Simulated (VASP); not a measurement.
# As2PtSe2 (an interface model) in VASP: single point with r2SCAN+rVV10

Aim: the single point of As2PtSe2 (an interface model) with r2SCAN+rVV10.

Everything below comes from runs of VASP 6.6.1. Logs are shortened: lines on timing, memory, paths and dates and some standing lists are left out, and cuts for length are marked.

## (1) The cell of the first run

The cell holds layers of an interface, 5 atoms: a = 3.622 Å, b = 3.622 Å, c = 22.220 Å, α = 90.00°, β = 90.00°, γ = 120.00°.

## (2) Single point, r2SCAN+rVV10

Contents of POSCAR:

```
As2PtSe2
1.0
    3.6216357247      0.0000000000      0.0000000000
   -1.8108178623      3.1364285408      0.0000000000
    0.0000000000      0.0000000000     22.2200000000
Se Pt As
2 1 2
Direct
    0.3333333333      0.6666666667      0.3346124267
    0.6666666667      0.3333333333      0.4570701292
    0.0000000000      0.0000000000      0.3959262434
    0.0000000000      0.0000000000      0.6013613977
    0.6666666667      0.3333333333      0.6624249426
```

Contents of INCAR.step1:

```
SYSTEM = As2PtSe2
ALGO = Normal
DIPOL = 0.5 0.5 0.490
EDIFF = 1E-5
ENCUT = 440
GGA = PE
GGA_COMPAT = .FALSE.
IDIPOL = 3
ISMEAR = 0
LASPH = .TRUE.
LCHARG = .FALSE.
LDIPOL = .TRUE.
LREAL = .FALSE.
LWAVE = .TRUE.
NBANDS = 24
NELM = 120
NELMDL = -8
PREC = Accurate
SIGMA = 0.04
```

Contents of INCAR.step2:

```
SYSTEM = As2PtSe2
ALGO = Normal
BPARAM = 11.95
CPARAM = 0.0093
DIPOL = 0.5 0.5 0.490
EDIFF = 1E-6
ENCUT = 440
GGA_COMPAT = .FALSE.
IDIPOL = 3
ISIF = 2
ISMEAR = 0
ISTART = 1
IVDW_NL = 2
LASPH = .TRUE.
LCHARG = .FALSE.
LDIPOL = .TRUE.
LMIXTAU = .TRUE.
LREAL = .FALSE.
LUSE_VDW = .TRUE.
LWAVE = .FALSE.
METAGGA = R2SCAN
NBANDS = 24
NELM = 120
PREC = Accurate
SIGMA = 0.04
```

Contents of KPOINTS:

```
k-points
0
G
  12 12 1
  0 0 0
```

Potentials or basis: VASP PAW PBE potentials, release 64 (Se, Pt, As).

The run is started by

```
cat potpaw_PBE.64/Se/POTCAR potpaw_PBE.64/Pt/POTCAR potpaw_PBE.64/As/POTCAR > POTCAR
cp INCAR.step1 INCAR
mpirun -np 1 vasp_std > vasp.out
cp INCAR.step2 INCAR
mpirun -np 1 vasp_std > vasp.out
```

OUTCAR:

```text
SYSTEM = As2PtSe2
   BPARAM = 11.95
   EDIFF = 1E-6
   ENCUT = 440
   ISIF = 2
   ISMEAR = 0
   ISTART = 1
   IVDW_NL = 2
   LASPH = .TRUE.
   LREAL = .FALSE.
   METAGGA = R2SCAN
   NELM = 120
   PREC = Accurate

 ion  position               nearest neighbor table
   1  0.333  0.667  0.335-   3 2.50   3 2.50   3 2.50
   2  0.667  0.333  0.457-   3 2.49   3 2.49   3 2.49
   3  0.000  0.000  0.396-   2 2.49   2 2.49   2 2.49   1 2.50   1 2.50   1 2.50
   4  0.000  0.000  0.601-   5 2.49   5 2.49   5 2.49
   5  0.667  0.333  0.662-   4 2.49   4 2.49   4 2.49

  LATTYP: Found a hexagonal cell.
 ALAT       =     3.6216357247
 C/A-ratio  =     6.1353492425

  Lattice vectors:

 A1 = (   3.6216357247,   0.0000000000,   0.0000000000)
 A2 = (  -1.8108178623,   3.1364285408,   0.0000000000)
 A3 = (   0.0000000000,   0.0000000000,  22.2200000000)

Analysis of symmetry for initial positions (statically):
=====================================================================
 Subroutine PRICEL returns:
 Original cell was already a primitive cell.

 Routine SETGRP: Setting up the symmetry group for a
 hexagonal supercell.

 Subroutine GETGRP returns: Found  6 space group operations
 (whereof  6 operations were pure point group operations)
 out of a pool of 24 trial point group operations.

The static configuration has the point symmetry C_3v.

Analysis of symmetry for dynamics (positions and initial velocities):
=====================================================================
 Subroutine PRICEL returns:
 Original cell was already a primitive cell.

 Routine SETGRP: Setting up the symmetry group for a
 hexagonal supercell.

 Subroutine GETGRP returns: Found  6 space group operations
 (whereof  6 operations were pure point group operations)
 out of a pool of 24 trial point group operations.

The dynamic configuration has the point symmetry C_3v.

 Subroutine INISYM returns: Found  6 space group operations
 (whereof  6 operations are pure point group operations),
 and found     1 'primitive' translations

----------------------------------------------------------------------------------------

                                     Primitive cell

  volume of cell :     252.3970

  direct lattice vectors                    reciprocal lattice vectors
     3.621635725  0.000000000  0.000000000     0.276118328  0.159416991  0.000000000
[... 93 lines left out ...]
   ISYM   =      2    0-nonsym 1-usesym 2-fastsym
   POTIM  = 0.5000    time-step for ionic-motion
   TEBEG  =    0.0;   TEEND  =   0.0 temperature during run
   PSTRESS=    0.0 pullay stress
   NELECT =      32.0000    total number of electrons
   NUPDOWN=      -1.0000    fix difference up-down
   EMIN   =  10.00;   EMAX   =-10.00  energy-range for DOS
   EFERMI =   0.00;   METHOD = LEGACY
   ISMEAR =     0;   SIGMA  =   0.04  broadening in eV -4-tet -1-fermi 0-gaus
   EFERMI_NEDOS =   21; number of points for ismear=-14 and -15
   IALGO  =     38    algorithm
   IMIX   =      4    mixing-type and parameters
     AMIX     =   0.40;   BMIX     =  1.00
     AMIX_MAG =   1.60;   BMIX_MAG =  1.00
  volume/ion in A,a.u.               =      50.48       340.65
  Fermi-wavevector in a.u.,A,eV,Ry     =   0.822426  1.554159  9.202767  0.676384
  Thomas-Fermi vector in A             =   1.933759
   LORBIT       =      0    0 simple, 1 ext, 2 COOP (PROOUT), +10 PAW based schemes
   METAGGA = R2SCAN    functional components
   LHFCALC =     F    Hartree Fock is set to
   AEXX    =    0.0000 exact exchange contribution
   IVDW_NL    =     2    kernel type
   BPARAM     =11.9500
   IVDW    =     0    specifies the selected vdW correction
   LEPSILON=     F    determine dielectric tensor
   LRPA    =     F    only Hartree local field effects (RPA)
 non-spin polarized calculation
 Gauss-broadening in eV      SIGMA  =   0.04
  energy-cutoff  :      440.00
  volume of cell :      252.40
 maximum number of plane-waves:      5345
 NGX is ok and might be reduce to    28
   NGX = 13   NGY = 13   NGZ = 77

 number of electron      32.0000001 magnetization

 dipolmoment           0.000000      0.000000     -0.003853 electrons x Angstroem

 Free energy of the ion-electron system (eV)
  ---------------------------------------------------
  ext. energy  EPLUGINS =         0.00000000
  ---------------------------------------------------
  free energy    TOTEN  =      -109.90370911 eV

  energy without entropy =     -109.90370911  energy(sigma->0) =     -109.90370911

 E-fermi :  -0.8446     XC(G=0):  -5.1037

 val. band max:       -1.0185876038   @ k =   0.0833   0.0833   0.0000
 cond. band min:      -0.0184537185   @ k =   0.2500   0.2500   0.0000
 fundamental gap:      1.0001338854
 Fermi energy:        -0.8445649803

 k-point     1 :       0.0000    0.0000    0.0000
  band No.  band energies     occupation
      1     -16.3148      2.00000
      2     -15.4933      2.00000
      3     -14.4865      2.00000
      4      -8.7135      2.00000
      5      -7.1505      2.00000
      6      -6.8701      2.00000
[... 502 lines left out ...]
     23       6.6571      0.00000
     24       7.1917      0.00000

------------------------ aborting loop because EDIFF is reached ----------------------------------------

 vacuum level on the upper side and lower side of the slab       (xc-potential included)         0.021         0.064

  FORCE on cell =-STRESS in cart. coord.  units (eV):
  Direction    XX          YY          ZZ          XY          YZ          ZX
  --------------------------------------------------------------------------------------
  -------------------------------------------------------------------------------------
  Total        1.0054922      1.0054922      0.2649377      0.0000000      0.0000000     -0.0000000
  in kB        6.3827096      6.3827096      1.6817834      0.0000000      0.0000000     -0.0000000
  external PRESSURE =       4.8157342 kB  Pullay stress =       0.0000000 kB

 VOLUME and BASIS-vectors are now :
 -----------------------------------------------------------------------------
  energy-cutoff  :      440.00
  volume of cell :      252.40
      direct lattice vectors                 reciprocal lattice vectors
     3.621635725  0.000000000  0.000000000     0.276118328  0.159416991  0.000000000
    -1.810817862  3.136428541  0.000000000     0.000000000  0.318833982  0.000000000
     0.000000000  0.000000000 22.220000000     0.000000000  0.000000000  0.045004500

 POSITION                                       TOTAL-FORCE (eV/Angst)
 -----------------------------------------------------------------------------------
     -0.00000      2.09095      7.43509        -0.000000     -0.000000     -0.059448
      1.81082      1.04548     10.15610         0.000000     -0.000000      0.056107
      0.00000      0.00000      8.79748         0.000000     -0.000000     -0.000734
      0.00000      0.00000     13.36225        -0.000000      0.000000     -0.090954
      1.81082      1.04548     14.71908        -0.000000      0.000000      0.095029
 -----------------------------------------------------------------------------------
    total drift:                               -0.000000     -0.000000      0.000483

  FREE ENERGIE OF THE ION-ELECTRON SYSTEM (eV)
  ---------------------------------------------------
  free  energy   TOTEN  =      -109.9037091124 eV

  energy  without entropy=     -109.9037091124  energy(sigma->0) =     -109.90370911

 vacuum level on the upper side and lower side of the slab         4.400         4.442
```

OUTCAR.step1:

```text
SYSTEM = As2PtSe2
   EDIFF = 1E-5
   ENCUT = 440
   GGA = PE
   ISMEAR = 0
[... 747 lines left out ...]
      0.00000      0.00000      8.79748        -0.000000      0.000000     -0.016385
      0.00000      0.00000     13.36225        -0.000000      0.000000     -0.396681
      1.81082      1.04548     14.71908         0.000000      0.000000      0.484786
 -----------------------------------------------------------------------------------
    total drift:                               -0.000000      0.000000      0.000798

  FREE ENERGIE OF THE ION-ELECTRON SYSTEM (eV)
  ---------------------------------------------------
  free  energy   TOTEN  =       -23.5184515567 eV

  energy  without entropy=      -23.5184515567  energy(sigma->0) =      -23.51845156

 vacuum level on the upper side and lower side of the slab         3.965         4.025
```

Run time: 12 min. Hardware: 1 thread of Intel Xeon Platinum 8375C at 2.90GHz (Ice Lake), shared host; peak memory 0.87 GiB.

Results:

```yaml
Free_energy: -109.9037 eV
Largest_force: 0.095 eV/Å
Band_gap_on_the_k_mesh: 1.00 eV (least direct gap 1.47 eV)
```

Forces in eV/Å, atoms in the order of the input:
```
Se   0.000  0.000 -0.059
Se   0.000  0.000  0.056
Pt   0.000  0.000 -0.001
As   0.000  0.000 -0.091
As   0.000  0.000  0.095
```

Levels at points of the mesh, in eV from the valence-band top:
| k point | band 12 | band 13 | band 14 | band 15 | band 16 | band 17 | band 18 | band 19 | band 20 | band 21 |
| --- | --- | --- | --- | --- | --- | --- | --- | --- | --- | --- |
| (0.00, 0.00, 0.00) | -0.59 | -0.59 | -0.39 | -0.39 | -0.18 | 1.91 | 2.73 | 2.73 | 3.26 | 3.26 |
| (0.50, 0.00, 0.00) | -2.56 | -2.53 | -2.33 | -2.26 | -1.80 | 1.69 | 2.19 | 2.40 | 3.35 | 4.48 |

Caveat: the PAW data sets were made with another functional, which shifts forces and pressure a little; spin-orbit coupling is left out, which moves the levels of the heavy elements.
